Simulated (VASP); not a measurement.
Set up this calculation in VASP 6.6.1, as the native input.

```
Task                   : single point
Functional             : PBE
Potentials or basis    : VASP PAW PBE potentials, release 64 (Hg, Te)
Cutoff                 : 500 eV
k mesh                 : 10 × 10 × 8
Occupations            : gaussian, width 0.15 eV
Spin                   : no spin polarisation
Dipole correction      : no
Further INCAR settings : ALGO = Normal; EDIFF = 1e-06; NBANDS = 26
```

The structure of HgTe lies in POSCAR:

```
HgTe
1.0
    2.9664296356     -3.4783880534      0.0000000000
    2.9664296356      3.4783880534      0.0000000000
    0.0000000000      0.0000000000      5.8781767382
Hg Te
2 2
Direct
    0.3606934746      0.6393065254      0.7500000000
    0.6393065254      0.3606934746      0.2500000000
    0.7878762469      0.2121237531      0.7500000000
    0.2121237531      0.7878762469      0.2500000000
```

These files were run (other wordings do the same):

INCAR

```
SYSTEM = HgTe
ALGO = Normal ; EDIFF = 1E-6
ENCUT = 500 ; GGA = PE
GGA_COMPAT = .False. ; ISIF = 2
ISMEAR = 0 ; LASPH = .True.
LCHARG = .True. ; LELF = .True.
LREAL = .False. ; LVHAR = .True.
LWAVE = .False. ; NBANDS = 26
NELM = 120 ; PREC = Accurate
SIGMA = 0.15
```

KPOINTS

```
k-points
0
Gamma
  10 10 8
  0 0 0
```

Potentials or basis: VASP PAW PBE potentials, release 64 (Hg, Te).

Command:

```bash
$ cat potpaw_PBE.64/Hg/POTCAR potpaw_PBE.64/Te/POTCAR > POTCAR
$ mpirun -np 1 vasp_std > vasp.out
```

It gave:

```
Pressure               : -0.3 GPa
Largest force          : 0.160 eV/Å
Band gap on the k mesh : zero (bands 18 and 19 overlap by 1.96 eV)
```

Caveat: spin-orbit coupling is left out, which moves the levels of the heavy elements.

Wall time 5.1 min on 1 thread of Oxide Virtual Turin-like Processor, on a shared host, peak memory 0.49 GiB.
